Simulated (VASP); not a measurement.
## Nb: relaxation of cell and atoms with r2SCAN

The system is Nb.

```
Nb
1.0
    -1.66395    1.66395    1.66395
     1.66395   -1.66395    1.66395
     1.66395    1.66395   -1.66395
Nb
1
Direct
  0.00000 0.00000 0.00000
```

```json
{
 "Program": "VASP 6.6.1",
 "Task": "relaxation of cell and atoms",
 "Functional": "r2SCAN",
 "Potentials or basis": "VASP PAW PBE potentials, release 64 (Nb_sv)",
 "Cutoff": "550 eV",
 "k mesh": "9 × 9 × 9",
 "Occupations": "methfessel-paxton, width 0.02 eV",
 "Spin": "no spin polarisation",
 "Dipole correction": "no",
 "Further INCAR settings": "ALGO = Normal; EDIFF = 1e-07; IBRION = 2; EDIFFG = -0.03; NSW = 50; ISIF = 3"
}
```

```yaml
Relaxed_volume: 18.01 Å³/atom
Relaxed_cell: a = 2.860 Å, b = 2.860 Å, c = 2.860 Å, α = 109.47°, β = 109.47°, γ = 109.47°
Space_group_after_relaxing_to_0.1_Å: Im-3m (No. 229)
Energy_gained_by_relaxing: 5.3 meV/atom
Ionic_steps: 3
Pressure_after_relaxing: 0.2 GPa
Band_gap_on_the_k_mesh: zero (an odd number of electrons rules out a gap without spin polarisation)
```

The path:
| step | energy change (eV) | largest force (eV/Å) | pressure (GPa) | volume (Å³) |
| --- | --- | --- | --- | --- |
| 1 | 0.0000 | 0.0000 | -4.07 | 18.43 |
| 2 | 0.0142 | 0.0000 | 7.97 | 17.21 |
| 3 | -0.0053 | 0.0000 | 0.15 | 18.01 |

Final structure:
```
Nb
1.0
    -1.65126    1.65126    1.65126
     1.65126   -1.65126    1.65126
     1.65126    1.65126   -1.65126
Nb
1
Cartesian
  0.0000 0.0000 0.0000
```

Levels at points of the mesh, in eV from the Fermi level:
| k point | band 2 | band 3 | band 4 | band 5 | band 6 | band 7 | band 8 | band 9 | band 10 |
| --- | --- | --- | --- | --- | --- | --- | --- | --- | --- |
| (0.00, 0.00, 0.00) | -30.65 | -30.65 | -30.65 | -6.24 | 0.49 | 0.49 | 0.49 | 3.61 | 3.61 |

Wall time 2 min on 1 thread of Intel(R) Xeon(R) Processor (Emerald Rapids), on a shared host, peak memory 0.15 GiB.

Caveat: the PAW data sets were made with another functional, which shifts forces and pressure a little.
